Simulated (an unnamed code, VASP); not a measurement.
## ZrS in VASP and in the unnamed code

```
Zr S
1.0
     0.00000    2.66440    2.66440
     2.66440    0.00000    2.66440
     2.66440    2.66440    0.00000
Zr S
1 1
Direct
  0.00000 0.00000 0.00000
  0.50000 0.50000 0.50000
```

Alike in both runs: functional r2SCAN; k mesh 11 × 11 × 11; occupations fermi-dirac, width 0.1 eV; no spin polarisation.

The unnamed code relaxed the structure, and its values are those at the end. VASP's run is a single point on that final structure, the one shown.

|  | VASP | unnamed code |
| --- | --- | --- |
| version | VASP 6.6.1 | unnamed code |
| potentials or method | VASP PAW PBE potentials, release 64 (Zr_sv, S), cutoff 520 eV | PAW plane waves |
| valence electrons in the cell | 18 | 18 |

|  | VASP | unnamed code | unnamed code less VASP |
| --- | --- | --- | --- |
| pressure (GPa) | -7.1 | -7.1 | +0.05 |

VASP's potentials were made for PBE, not for r2SCAN. The functional is the same, so the differences come from potentials, cutoffs and numerics. The unnamed code's warnings: stress scf threshold loose.

How long it took:

- unnamed code: 6.5 s of wall time on 2 threads of an Arm Neoverse V1, started by `dft run input.yaml --threads 2 --pin off --max-ram 5632MiB --backend cpu --events-out ev --progress --plain --runs-dir out`.

Each time is that of a single run on a host shared with other jobs, which can slow it. The unnamed code's time covers its whole relaxation. The unnamed code was a development build. These times show the scale of the cost.
